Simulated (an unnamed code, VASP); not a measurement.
Two plane-wave programs on La2ZrO4

Contents of INCAR:

```
SYSTEM = La2ZrO4
ALGO     = Normal         ! electronic algorithm
EDIFF    = 1E-6           ! SCF threshold, eV
ENCUT    = 600            ! plane-wave cutoff, eV
GGA      = PE             ! functional
GGA_COMPAT= .FALSE.      
ISIF     = 2              ! what is computed and relaxed
ISMEAR   = 0              ! smearing method
LASPH    = .TRUE.         ! aspherical terms in the spheres
LCHARG   = .FALSE.        ! write CHGCAR
LMAXMIX  = 6              ! l up to which the mixer works
LREAL    = .FALSE.        ! projectors in reciprocal space
LWAVE    = .FALSE.        ! write WAVECAR
NBANDS   = 71             ! bands
NELM     = 200            ! most SCF steps
PREC     = Accurate       ! precision mode
SIGMA    = 0.2            ! smearing width, eV
```

KPOINTS

```
k-points
0
G
  6 4 2
  0 0 0
```

File POSCAR:

```
La2ZrO4
1.0
    0.0000000000      0.0000000000      3.4601192707
    6.2973355942      0.0000000000      0.0000000000
    0.0000000000      9.8017383027      0.0000000000
La Zr O
4 2 8
Direct
    0.5000000000      0.5580472226      0.1702653464
    0.5000000000      0.4419527774      0.8297346536
    0.5000000000      0.0580472226      0.3297346536
    0.5000000000      0.9419527774      0.6702653464
    0.0000000000      0.5000000000      0.5000000000
    0.0000000000      0.0000000000      0.0000000000
    0.0000000000      0.6487535672      0.6945473671
    0.0000000000      0.3512464328      0.3054526329
    0.5000000000      0.3170406503      0.5718250606
    0.5000000000      0.6829593497      0.4281749394
    0.0000000000      0.1487535672      0.8054526329
    0.0000000000      0.8512464328      0.1945473671
    0.5000000000      0.8170406503      0.9281749394
    0.5000000000      0.1829593497      0.0718250606
```

Input for the unnamed code:

```yaml
crystal:
  lattice:
    - [0.0, 0.0, 3.4601192707]
    - [6.2973355942, 0.0, 0.0]
    - [0.0, 9.8017383027, 0.0]
  atoms:
    - { symbol: La, position: [0.5, 0.5580472226, 0.1702653464] }
    - { symbol: La, position: [0.5, 0.4419527774, 0.8297346536] }
    - { symbol: La, position: [0.5, 0.0580472226, 0.3297346536] }
    - { symbol: La, position: [0.5, 0.9419527774, 0.6702653464] }
    - { symbol: Zr, position: [0.0, 0.5, 0.5] }
    - { symbol: Zr, position: [0.0, 0.0, 0.0] }
    - { symbol: O, position: [0.0, 0.6487535672, 0.6945473671] }
    - { symbol: O, position: [0.0, 0.3512464328, 0.3054526329] }
    - { symbol: O, position: [0.5, 0.3170406503, 0.5718250606] }
    - { symbol: O, position: [0.5, 0.6829593497, 0.4281749394] }
    - { symbol: O, position: [0.0, 0.1487535672, 0.8054526329] }
    - { symbol: O, position: [0.0, 0.8512464328, 0.1945473671] }
    - { symbol: O, position: [0.5, 0.8170406503, 0.9281749394] }
    - { symbol: O, position: [0.5, 0.1829593497, 0.0718250606] }
basis:
  ecutwfc: 420
kpoints:
  mp_grid: { grid: [6, 4, 2] }
hamiltonian:
  xc: pbe
scf:
  occupations: { method: gaussian, width: 0.2 }
  lower_state_search: "off"
output:
  forces: true
  stress: true
  eigenvalues: true
```

Alike in both runs: task single point; functional PBE; k mesh 6 × 4 × 2; occupations gaussian, width 0.2 eV; no spin polarisation.

```csv
,VASP,unnamed code
version,VASP 6.6.1,unnamed code
potentials or method,"VASP PAW PBE potentials, release 64 (La, Zr_sv, O)","scalar-relativistic, plane waves, PAW"
plane-wave cutoff (eV),600,420
valence electrons in the cell,116,116
```

VASP gave:

| Quantity | Value |
| --- | --- |
| gap on the k mesh at the Fermi level (eV) | none |
| pressure (GPa) | -0.2 |
| traceless stress, the component that is largest in VASP (GPa) | 0.12 |
| rms of the force components (eV/Å) | 0.016 |

Question: Which values does the unnamed code return?

Answer: gap on the k mesh at the Fermi level (eV): none; pressure (GPa): 0.0; traceless stress, the component that is largest in VASP (GPa): 0.06; rms of the force components (eV/Å): 0.010.

Atom by atom the forces differ by 0.014 eV/Å (rms over components). A gap of «none» marks a metal or a gap that the smearing closes. The functional is the same, so the differences come from potentials, cutoffs and numerics.

Spin-orbit coupling is off throughout.

Cost of the runs:

- unnamed code: 25 s of wall time on 1 thread of an Arm Neoverse V2, started by `dft run input.yaml --threads 1 --pin off --max-ram 2560MiB --backend cpu --events-out ev --progress --plain --runs-dir out`.

Each time is that of a single run on a shared host, so it is rough. A run may also have computed things that aren't shown. The unnamed code was a development build.
